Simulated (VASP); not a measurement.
# TiHPt3 (Pm-3m) in VASP: a series of runs

Runs on TiHPt3. Level: PBE. Tasks: single point, relaxation of cell and atoms.

Everything below comes from runs of VASP 6.6.1. Logs are shortened: lines on timing, memory, paths and dates and some standing lists are left out, and cuts for length are marked.

### 1 The cell of the first run

Symmetry: Pm-3m, No. 221, cubic system. The conventional cell has a = 4.024 Å, b = 4.024 Å, c = 4.024 Å, α = 90.00°, β = 90.00°, γ = 90.00°. Within 3.7 Å of Ti (site symmetry m-3m) lie 12 Pt at 2.85 Å and 8 H at 3.49 Å. Within 2.7 Å of Pt (site symmetry 4/mmm) lie 2 H at 2.01 Å. H (site symmetry m-3m) has 6 Pt at 2.01 Å within 2.7 Å.

### 2 Single point, PBE

INCAR

```
PREC = Accurate
ENCUT = 520
EDIFF = 1E-6
ISMEAR = 0
SIGMA = 0.1
LREAL = F
LASPH = T
NELM = 60
ALGO = Normal
ISIF = 2
LWAVE = F
LCHARG = F
GGA = PE
NBANDS = 30
```

KPOINTS

```
regular mesh
0
Gamma
  8 8 8
```

POSCAR

```
TiHPt3
1.0
    4.0243935825      0.0000000000      0.0000000000
    0.0000000000      4.0243935825      0.0000000000
    0.0000000000      0.0000000000      4.0243935825
Ti Pt H
1 3 1
Direct
    0.0000000000      0.0000000000      0.0000000000
    0.0000000000      0.5000000000      0.5000000000
    0.5000000000      0.0000000000      0.5000000000
    0.5000000000      0.5000000000      0.0000000000
    0.5000000000      0.5000000000      0.5000000000
```

Potentials or basis: VASP PAW PBE potentials, release 64 (Ti_sv, Pt, H).

Run with:

```sh
$ cat potpaw_PBE.64/Ti_sv/POTCAR potpaw_PBE.64/Pt/POTCAR potpaw_PBE.64/H/POTCAR > POTCAR
$ mpirun -np 1 vasp_std > vasp.out
```

OUTCAR:

```text
PREC = Accurate
   ENCUT = 520
   EDIFF = 1E-6
   ISMEAR = 0
   LREAL = F
   LASPH = T
   NELM = 60
   ISIF = 2
   GGA = PE

 ion  position               nearest neighbor table
   1  0.000  0.000  0.000-   2 2.85   3 2.85   4 2.85   2 2.85   3 2.85   2 2.85   4 2.85   2 2.85
                             3 2.85   4 2.85   3 2.85   4 2.85
   2  0.000  0.500  0.500-   5 2.01   5 2.01   4 2.85   1 2.85   1 2.85   4 2.85   1 2.85   3 2.85
                             1 2.85   3 2.85   4 2.85   3 2.85   4 2.85   3 2.85
   3  0.500  0.000  0.500-   5 2.01   5 2.01   4 2.85   1 2.85   1 2.85   4 2.85   2 2.85   4 2.85
                             2 2.85   4 2.85   1 2.85   2 2.85   1 2.85   2 2.85
   4  0.500  0.500  0.000-   5 2.01   5 2.01   3 2.85   1 2.85   2 2.85   3 2.85   2 2.85   1 2.85
                             3 2.85   3 2.85   1 2.85   2 2.85   2 2.85   1 2.85
   5  0.500  0.500  0.500-   2 2.01   3 2.01   4 2.01   4 2.01   3 2.01   2 2.01

  LATTYP: Found a simple cubic cell.
 ALAT       =     4.0243935825

  Lattice vectors:

 A1 = (   4.0243935825,   0.0000000000,   0.0000000000)
 A2 = (   0.0000000000,   4.0243935825,   0.0000000000)
 A3 = (   0.0000000000,   0.0000000000,   4.0243935825)

Analysis of symmetry for initial positions (statically):
=====================================================================
 Subroutine PRICEL returns:
 Original cell was already a primitive cell.

 Routine SETGRP: Setting up the symmetry group for a
 simple cubic supercell.

 Subroutine GETGRP returns: Found 48 space group operations
 (whereof 48 operations were pure point group operations)
 out of a pool of 48 trial point group operations.

The static configuration has the point symmetry O_h .

Analysis of symmetry for dynamics (positions and initial velocities):
=====================================================================
 Subroutine PRICEL returns:
 Original cell was already a primitive cell.

 Routine SETGRP: Setting up the symmetry group for a
 simple cubic supercell.

 Subroutine GETGRP returns: Found 48 space group operations
 (whereof 48 operations were pure point group operations)
 out of a pool of 48 trial point group operations.

The dynamic configuration has the point symmetry O_h .

 Subroutine INISYM returns: Found 48 space group operations
 (whereof 48 operations are pure point group operations),
 and found     1 'primitive' translations

----------------------------------------------------------------------------------------

[... 101 lines left out ...]
   NSW    =      0    number of steps for IOM
   IBRION =     -1    ionic relax: 0-MD 1-quasi-New 2-CG
   NFREE  =      0    steps in history (QN), initial steepest desc. (CG)
   ISIF   =      2    stress and relaxation
   ISYM   =      2    0-nonsym 1-usesym 2-fastsym
   POTIM  = 0.5000    time-step for ionic-motion
   TEBEG  =    0.0;   TEEND  =   0.0 temperature during run
   PSTRESS=    0.0 pullay stress
   NELECT =      43.0000    total number of electrons
   NUPDOWN=      -1.0000    fix difference up-down
   EMIN   =  10.00;   EMAX   =-10.00  energy-range for DOS
   EFERMI =   0.00;   METHOD = LEGACY
   ISMEAR =     0;   SIGMA  =   0.10  broadening in eV -4-tet -1-fermi 0-gaus
   EFERMI_NEDOS =   21; number of points for ismear=-14 and -15
   IALGO  =     38    algorithm
   IMIX   =      4    mixing-type and parameters
     AMIX     =   0.40;   BMIX     =  1.00
     AMIX_MAG =   1.60;   BMIX_MAG =  1.00
  volume/ion in A,a.u.               =      13.04        87.97
  Fermi-wavevector in a.u.,A,eV,Ry     =   1.425161  2.693163 27.634566  2.031083
  Thomas-Fermi vector in A             =   2.545575
   LORBIT       =      0    0 simple, 1 ext, 2 COOP (PROOUT), +10 PAW based schemes
   GGA     = PE    functional components
   LHFCALC =     F    Hartree Fock is set to
   AEXX    =    0.0000 exact exchange contribution
   IVDW    =     0    specifies the selected vdW correction
   LEPSILON=     F    determine dielectric tensor
   LRPA    =     F    only Hartree local field effects (RPA)
 non-spin polarized calculation
 Gauss-broadening in eV      SIGMA  =   0.10
  energy-cutoff  :      520.00
  volume of cell :       65.18
 maximum number of plane-waves:      1775
 NGX is ok and might be reduce to    30

 number of electron      42.9999998 magnetization

 Free energy of the ion-electron system (eV)
  ---------------------------------------------------
  ext. energy  EPLUGINS =         0.00000000
  ---------------------------------------------------
  free energy    TOTEN  =       -31.57790913 eV

  energy without entropy =      -31.54133772  energy(sigma->0) =      -31.55962343

 E-fermi :  11.0987     XC(G=0): -12.8828

 val. band max:       11.0984151657   @ k =   0.5000   0.2500   0.0000
 cond. band min:      11.1067028942   @ k =   0.5000   0.1250   0.1250
 fundamental gap:      0.0082877285
 Fermi energy:        11.0986931000

 k-point     1 :       0.0000    0.0000    0.0000
  band No.  band energies     occupation
      1     -47.1147      2.00000
      2     -23.3348      2.00000
      3     -23.3348      2.00000
      4     -23.3348      2.00000
      5      -1.1834      2.00000
      6       2.7648      2.00000
[... 781 lines left out ...]
     29      15.7833      0.00000
     30      18.3481      0.00000

 [... further k-points ...]

------------------------ aborting loop because EDIFF is reached ----------------------------------------

  FORCE on cell =-STRESS in cart. coord.  units (eV):
  Direction    XX          YY          ZZ          XY          YZ          ZX
  --------------------------------------------------------------------------------------
  -------------------------------------------------------------------------------------
  Total       -0.1215789     -0.1215789     -0.1215789     -0.0000000     -0.0000000     -0.0000000
  in kB       -2.9885979     -2.9885979     -2.9885979     -0.0000000     -0.0000000     -0.0000000
  external PRESSURE =      -2.9885979 kB  Pullay stress =       0.0000000 kB

 VOLUME and BASIS-vectors are now :
 -----------------------------------------------------------------------------
  energy-cutoff  :      520.00
  volume of cell :       65.18
      direct lattice vectors                 reciprocal lattice vectors
     4.024393583  0.000000000  0.000000000     0.248484642  0.000000000  0.000000000
     0.000000000  4.024393583  0.000000000     0.000000000  0.248484642  0.000000000
     0.000000000  0.000000000  4.024393583     0.000000000  0.000000000  0.248484642

 POSITION                                       TOTAL-FORCE (eV/Angst)
 -----------------------------------------------------------------------------------
      0.00000      0.00000      0.00000         0.000000      0.000000      0.000000
      0.00000      2.01220      2.01220         0.000000      0.000000      0.000000
      2.01220      0.00000      2.01220         0.000000      0.000000      0.000000
      2.01220      2.01220      0.00000         0.000000      0.000000      0.000000
      2.01220      2.01220      2.01220         0.000000      0.000000      0.000000
 -----------------------------------------------------------------------------------
    total drift:                                0.000000      0.000000     -0.000000

  FREE ENERGIE OF THE ION-ELECTRON SYSTEM (eV)
  ---------------------------------------------------
  free  energy   TOTEN  =       -31.5779091344 eV

  energy  without entropy=      -31.5413377235  energy(sigma->0) =      -31.55962343
```

stdout:

```text
POSCAR found type information on POSCAR TiPtH
 POSCAR found :  3 types and       5 ions
 scaLAPACK will be used
 LDA part: xc-table for (Slater+PW92), standard interpolation
 POSCAR, INCAR and KPOINTS ok, starting setup
 FFT: planning ... GRIDC
 FFT: planning ... GRID_SOFT
 FFT: planning ... GRID
 WAVECAR not read
 entering main loop
```

Run time: 65 s. Hardware: 1 thread of Intel Xeon Platinum 8259CL at 2.50GHz (Skylake/Cascade Lake), shared host; peak memory 0.21 GiB.

Results:

```
Free energy            : -31.5779 eV
Pressure               : -0.3 GPa
Band gap on the k mesh : zero (an odd number of electrons rules out a gap without spin polarisation)
```

Caveat: spin-orbit coupling is left out, which moves the levels of the heavy elements.

### 3 Relaxation of cell and atoms, PBE

INCAR

```
PREC     = Accurate       # precision mode
ENCUT    = 600            # plane-wave cutoff, eV
EDIFF    = 1E-6           # SCF threshold, eV
ISMEAR   = 0              # smearing method
SIGMA    = 0.1            # smearing width, eV
LREAL    = F              # projectors in reciprocal space
LASPH    = T              # aspherical terms in the spheres
NELM     = 60             # most SCF steps
ALGO     = Normal         # electronic algorithm
ISIF     = 3              # what is computed and relaxed
LWAVE    = F              # write WAVECAR
LCHARG   = F              # write CHGCAR
GGA      = PE             # functional
IBRION   = 2              # ionic algorithm
NSW      = 90             # ionic steps
EDIFFG   = -0.025         # ionic threshold
```

KPOINTS

```
Automatic mesh
0
Gamma
  8 8 8
```

POSCAR: that of step 2 with these lines changed.

```diff
@@ -2,5 +2,5 @@
 1.0
-    4.0243935825      0.0000000000      0.0000000000
-    0.0000000000      4.0243935825      0.0000000000
-    0.0000000000      0.0000000000      4.0243935825
+    4.0262925925      0.0000000000      0.0000000000
+    0.0000000000      4.0262925925      0.0000000000
+    0.0000000000      0.0000000000      4.0262925925
 Ti Pt H
```

Potentials or basis: VASP PAW PBE potentials, release 64 (Ti_sv, Pt, H).

Run with:

```sh
$ cat potpaw_PBE.64/Ti_sv/POTCAR potpaw_PBE.64/Pt/POTCAR potpaw_PBE.64/H/POTCAR > POTCAR
$ mpirun -np 1 vasp_std > vasp.out
```

Run time: 2 min. Hardware: 1 thread of Intel Xeon Platinum 8259CL at 2.50GHz (Skylake/Cascade Lake), shared host; peak memory 0.23 GiB.

It converged, with:

```
Free energy                           : -31.5788 eV
Relaxed volume                        : 13.02 Å³/atom
Relaxed cell                          : a = 4.023 Å, b = 4.023 Å, c = 4.023 Å, α = 90.00°, β = 90.00°, γ = 90.00°
Space group after relaxing (to 0.1 Å) : Pm-3m (No. 221)
Energy gained by relaxing             : 0.1 meV/atom
Ionic steps                           : 3
Pressure after relaxing               : 0.0 GPa
Band gap on the k mesh                : zero (an odd number of electrons rules out a gap without spin polarisation)
```

Step by step:
```
step  energy change (eV)  largest force (eV/Å)  pressure (GPa)  volume (Å³)
   1              0.0000                0.0000           -0.49        65.27
   2              0.0002                0.0000            0.74        64.89
   3             -0.0003                0.0000            0.02        65.11
```

Final structure:
```xyz
5
Lattice="4.0230 0.0000 0.0000 0.0000 4.0230 0.0000 0.0000 0.0000 4.0230" Properties=species:S:1:pos:R:3 pbc="T T T"
Ti    0.0000    0.0000    0.0000
Pt    0.0000    2.0115    2.0115
Pt    2.0115    0.0000    2.0115
Pt    2.0115    2.0115    0.0000
H     2.0115    2.0115    2.0115
```

Levels at points of the mesh, in eV from the Fermi level:
| k point | band 19 | band 20 | band 21 | band 22 | band 23 | band 24 |
| --- | --- | --- | --- | --- | --- | --- |
| (0.00, 0.00, 0.00) | -0.76 | -0.76 | 0.68 | 0.68 | 0.68 | 0.96 |
| (0.50, 0.00, 0.00) | -2.89 | -2.10 | -0.75 | -0.34 | -0.34 | 0.35 |
| (0.50, 0.50, 0.00) | -2.74 | -2.58 | -2.41 | 0.04 | 0.04 | 0.32 |
| (0.50, 0.50, 0.50) | -1.11 | -1.11 | -1.00 | -1.00 | -1.00 | 0.56 |

Caveat: spin-orbit coupling is left out, which moves the levels of the heavy elements.
